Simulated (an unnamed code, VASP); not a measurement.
## Two plane-wave programs on ZnO

```
Zn O
1.0
    -1.59328    2.75964    0.00000
     0.00000    0.00000    5.15301
     4.77983    2.75964    0.00000
Zn O
4 4
Direct
  0.50000 0.99883 0.16667
  0.00000 0.99883 0.66667
  0.00000 0.49883 0.33333
  0.50000 0.49883 0.83333
  0.50000 0.37717 0.16667
  0.00000 0.37717 0.66667
  0.00000 0.87717 0.33333
  0.50000 0.87717 0.83333
```

Alike in both runs: task single point; functional LDA; k mesh 9 × 6 × 6; occupations fermi-dirac, width 0.02 eV; no spin polarisation.

```csv
,VASP,unnamed code
version,VASP 6.6.1,unnamed code
potentials or method,"VASP PAW LDA potentials, release 64 (Zn, O)","PAW with the unnamed code's default frozen-core files, scalar-relativistic"
plane-wave cutoff (eV),520,420
valence electrons in the cell,72,72
```

|  | VASP | unnamed code | unnamed code less VASP |
| --- | --- | --- | --- |
| gap on the k mesh at the Fermi level (eV) | 0.81 | 0.80 | -0.008 |
| pressure (GPa) | 1.3 | 0.0 | -1.29 |

LDA's correlation is that of Perdew and Zunger in VASP and of Perdew and Wang (1992) in the unnamed code.

Cost of the runs:

- unnamed code: 16 s of wall time on 3 threads of an Arm Neoverse V1, started by `dft run input.yaml --threads 3 --pin off --max-ram 8192MiB --backend cpu --events-out ev --progress --plain --runs-dir out`.

Each run was timed once on a host shared with other jobs, which can slow it. A run may also have computed things that aren't shown. The unnamed code was a development build. These times show the scale of the cost.
